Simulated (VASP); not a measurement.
# GaGe3 (Pm-3m) in VASP: single point with PBE

Aim: the single point of GaGe3 with PBE.

Program: VASP 6.6.1. These are calculated values, not measurements. Logs are shortened: lines on timing, memory, paths and dates and some standing lists are left out, and cuts for length are marked.

**1. The cell of the first run**

Symmetry: Pm-3m, No. 221, cubic system. The conventional cell has a = 4.278 Å, b = 4.278 Å, c = 4.278 Å, α = 90.00°, β = 90.00°, γ = 90.00°. Within 4.0 Å of Ga (site symmetry m-3m) lie 12 Ge at 3.03 Å. Within 4.0 Å of Ge (site symmetry 4/mmm) lie 4 Ga at 3.03 Å and 8 Ge at 3.03 Å.

**2. Single point, PBE**

INCAR

```
SYSTEM = GaGe3
PREC = Accurate
ENCUT = 500
EDIFF = 1E-6
ISMEAR = -1
SIGMA = 0.1
LREAL = .FALSE.
LASPH = .TRUE.
NELM = 120
ALGO = Normal
ISIF = 2
LWAVE = .FALSE.
LCHARG = .FALSE.
GGA = PE
NBANDS = 36
GGA_COMPAT = .FALSE.
```

KPOINTS

```
regular mesh
0
G
  5 5 5
  0 0 0
```

POSCAR

```
GaGe3
1.0
    4.2784660000      0.0000000000      0.0000000000
    0.0000000000      4.2784660000      0.0000000000
    0.0000000000      0.0000000000      4.2784660000
Ga Ge
1 3
Direct
    0.0000000000      0.0000000000      0.0000000000
    0.0000000000      0.5000000000      0.5000000000
    0.5000000000      0.0000000000      0.5000000000
    0.5000000000      0.5000000000      0.0000000000
```

Potentials or basis: VASP PAW PBE potentials, release 64 (Ga_d, Ge_d).

On the command line:

```
cat potpaw_PBE.64/Ga_d/POTCAR potpaw_PBE.64/Ge_d/POTCAR > POTCAR
mpirun -np 1 vasp_std > vasp.out
```

OUTCAR:

```text
SYSTEM = GaGe3
   PREC = Accurate
   ENCUT = 500
   EDIFF = 1E-6
   ISMEAR = -1
   LREAL = .FALSE.
   LASPH = .TRUE.
   NELM = 120
   ISIF = 2
   GGA = PE

 ion  position               nearest neighbor table
   1  0.000  0.000  0.000-
   2  0.000  0.500  0.500-
   3  0.500  0.000  0.500-
   4  0.500  0.500  0.000-

  LATTYP: Found a simple cubic cell.
 ALAT       =     4.2784660000

  Lattice vectors:

 A1 = (   4.2784660000,   0.0000000000,   0.0000000000)
 A2 = (   0.0000000000,   4.2784660000,   0.0000000000)
 A3 = (   0.0000000000,   0.0000000000,   4.2784660000)

Analysis of symmetry for initial positions (statically):
=====================================================================
 Subroutine PRICEL returns:
 Original cell was already a primitive cell.

 Routine SETGRP: Setting up the symmetry group for a
 simple cubic supercell.

 Subroutine GETGRP returns: Found 48 space group operations
 (whereof 48 operations were pure point group operations)
 out of a pool of 48 trial point group operations.

The static configuration has the point symmetry O_h .

Analysis of symmetry for dynamics (positions and initial velocities):
=====================================================================
 Subroutine PRICEL returns:
 Original cell was already a primitive cell.

 Routine SETGRP: Setting up the symmetry group for a
 simple cubic supercell.

 Subroutine GETGRP returns: Found 48 space group operations
 (whereof 48 operations were pure point group operations)
 out of a pool of 48 trial point group operations.

The dynamic configuration has the point symmetry O_h .

 Subroutine INISYM returns: Found 48 space group operations
 (whereof 48 operations are pure point group operations),
 and found     1 'primitive' translations

----------------------------------------------------------------------------------------

                                     Primitive cell

  volume of cell :      78.3185

  direct lattice vectors                    reciprocal lattice vectors
     4.278466000  0.000000000  0.000000000     0.233728631  0.000000000  0.000000000
     0.000000000  4.278466000  0.000000000     0.000000000  0.233728631  0.000000000
     0.000000000  0.000000000  4.278466000     0.000000000  0.000000000  0.233728631

  length of vectors
[... 60 lines left out ...]
   NGXF,Y,Z  is equivalent  to a cutoff of  24.87, 24.87, 24.87 a.u.
 SYSTEM =  GaGe3
   PREC   = accura    normal or accurate (medium, high low for compatibility)
   ISTART =      0    job   : 0-new  1-cont  2-samecut
   ICHARG =      2    charge: 1-file 2-atom 10-const
   ISPIN  =      1    spin polarized calculation?
   LNONCOLLINEAR =      F non collinear calculations
   LSORBIT =      F    spin-orbit coupling
   LASPH  =      T    aspherical Exc in radial PAW
   ENCUT  =  500.0 eV  36.75 Ry    6.06 a.u.   7.80  7.80  7.80*2*pi/ulx,y,z
   NELM   =    120;   NELMIN=  2; NELMDL= -5     # of ELM steps
   EDIFF  = 0.1E-05   stopping-criterion for ELM
   LREAL  =      F    real-space projection
[... 7 lines left out ...]
   TEBEG  =    0.0;   TEEND  =   0.0 temperature during run
   PSTRESS=    0.0 pullay stress
   NELECT =      55.0000    total number of electrons
   NUPDOWN=      -1.0000    fix difference up-down
   EMIN   =  10.00;   EMAX   =-10.00  energy-range for DOS
   EFERMI =   0.00;   METHOD = LEGACY
   ISMEAR =    -1;   SIGMA  =   0.10  broadening in eV -4-tet -1-fermi 0-gaus
   EFERMI_NEDOS =   21; number of points for ismear=-14 and -15
   IALGO  =     38    algorithm
   IMIX   =      4    mixing-type and parameters
     AMIX     =   0.40;   BMIX     =  1.00
     AMIX_MAG =   1.60;   BMIX_MAG =  1.00
  volume/ion in A,a.u.               =      19.58       132.13
  Fermi-wavevector in a.u.,A,eV,Ry     =   1.455150  2.749834 28.809797  2.117460
  Thomas-Fermi vector in A             =   2.572218
   LORBIT       =      0    0 simple, 1 ext, 2 COOP (PROOUT), +10 PAW based schemes
   GGA     = PE    functional components
   LHFCALC =     F    Hartree Fock is set to
   AEXX    =    0.0000 exact exchange contribution
   IVDW    =     0    specifies the selected vdW correction
   LEPSILON=     F    determine dielectric tensor
   LRPA    =     F    only Hartree local field effects (RPA)
 non-spin polarized calculation
  energy-cutoff  :      500.00
  volume of cell :       78.32
 maximum number of plane-waves:      1993
 NGX is ok and might be reduce to    32

 number of electron      54.9999920 magnetization

 Free energy of the ion-electron system (eV)
  ---------------------------------------------------
  ext. energy  EPLUGINS =         0.00000000
  ---------------------------------------------------
  free energy    TOTEN  =       -15.49732158 eV

  energy without entropy =      -15.44152956  energy(sigma->0) =      -15.46942557

 E-fermi :   5.9809     XC(G=0): -11.0422

 val. band max:        5.7960084719   @ k =   0.4000   0.2000   0.0000
 cond. band min:       6.0254464030   @ k =   0.4000   0.4000   0.0000
 fundamental gap:      0.2294379310
 Fermi energy:         5.9808859526

 k-point     1 :       0.0000    0.0000    0.0000
  band No.  band energies     occupation
      1     -18.6836      2.00000
      2     -18.6836      2.00000
      3     -18.6836      2.00000
      4     -18.6732      2.00000
      5     -18.6414      2.00000
      6     -18.6414      2.00000
[... 379 lines left out ...]
     35      14.2276      0.00000
     36      14.2276      0.00000

------------------------ aborting loop because EDIFF is reached ----------------------------------------

  FORCE on cell =-STRESS in cart. coord.  units (eV):
  Direction    XX          YY          ZZ          XY          YZ          ZX
  --------------------------------------------------------------------------------------
  -------------------------------------------------------------------------------------
  Total       -0.1668522     -0.1668522     -0.1668522      0.0000000      0.0000000     -0.0000000
  in kB       -3.4133297     -3.4133297     -3.4133297      0.0000000      0.0000000     -0.0000000
  external PRESSURE =      -3.4133297 kB  Pullay stress =       0.0000000 kB

 VOLUME and BASIS-vectors are now :
 -----------------------------------------------------------------------------
  energy-cutoff  :      500.00
  volume of cell :       78.32
      direct lattice vectors                 reciprocal lattice vectors
     4.278466000  0.000000000  0.000000000     0.233728631  0.000000000  0.000000000
     0.000000000  4.278466000  0.000000000     0.000000000  0.233728631  0.000000000
     0.000000000  0.000000000  4.278466000     0.000000000  0.000000000  0.233728631

 POSITION                                       TOTAL-FORCE (eV/Angst)
 -----------------------------------------------------------------------------------
      0.00000      0.00000      0.00000         0.000000      0.000000      0.000000
      0.00000      2.13923      2.13923         0.000000      0.000000      0.000000
      2.13923      0.00000      2.13923         0.000000      0.000000      0.000000
      2.13923      2.13923      0.00000         0.000000      0.000000      0.000000
 -----------------------------------------------------------------------------------
    total drift:                                0.000000     -0.000000     -0.000000

  FREE ENERGIE OF THE ION-ELECTRON SYSTEM (eV)
  ---------------------------------------------------
  free  energy   TOTEN  =       -15.4973215759 eV

  energy  without entropy=      -15.4415295572  energy(sigma->0) =      -15.46942557
```

OSZICAR:

```text
N       E                     dE             d eps       ncg     rms          rms(c)
DAV:   1     0.414926536540E+03    0.41493E+03   -0.26362E+04   876   0.393E+03
DAV:   2     0.608517892517E+02   -0.35407E+03   -0.34477E+03   720   0.722E+02
DAV:   3    -0.115320876518E+02   -0.72384E+02   -0.71400E+02   772   0.194E+02
DAV:   4    -0.154672994803E+02   -0.39352E+01   -0.39076E+01   844   0.511E+01
DAV:   5    -0.155528415390E+02   -0.85542E-01   -0.85504E-01   864   0.851E+00    0.194E+00
DAV:   6    -0.155124327622E+02    0.40409E-01   -0.77213E-02   864   0.314E+00    0.106E+00
DAV:   7    -0.154979320142E+02    0.14501E-01   -0.28534E-02   924   0.161E+00    0.148E-01
DAV:   8    -0.154972954991E+02    0.63652E-03   -0.33423E-03   788   0.691E-01    0.459E-02
DAV:   9    -0.154973146427E+02   -0.19144E-04   -0.17494E-04   968   0.139E-01    0.248E-02
DAV:  10    -0.154973222937E+02   -0.76510E-05   -0.98210E-06   724   0.272E-02    0.288E-03
DAV:  11    -0.154973215759E+02    0.71772E-06   -0.22862E-06   480   0.203E-02
   1 F= -.15497322E+02 E0= -.15469426E+02  d E =-.557920E-01
```

stdout:

```text
POSCAR found type information on POSCAR GaGe
 POSCAR found :  2 types and       4 ions
 scaLAPACK will be used
 LDA part: xc-table for (Slater+PW92), standard interpolation
 POSCAR, INCAR and KPOINTS ok, starting setup
 FFT: planning ... GRIDC
 FFT: planning ... GRID_SOFT
 FFT: planning ... GRID
 WAVECAR not read
 entering main loop
```

Wall time 17 s (1 thread of Intel Xeon 8481C, shared host); peak memory 0.18 GiB.

Results:

```
Free energy            : -15.4973 eV
Pressure               : -0.3 GPa
Band gap on the k mesh : zero (an odd number of electrons rules out a gap without spin polarisation)
```

Levels at points of the mesh, in eV from the Fermi level:
```csv
k point,band 23,band 24,band 25,band 26,band 27,band 28,band 29,band 30,band 31,band 32
"(0.00, 0.00, 0.00)",-5.43,-3.62,-3.62,-3.62,-3.15,2.75,2.75,2.75,3.70,3.70
```

Caveat: an odd number of electrons without spin polarisation forces a metal; a magnetic or distorted state may lie lower.

The gap in the log of VASP goes by the Fermi energy; the results here count the filled bands.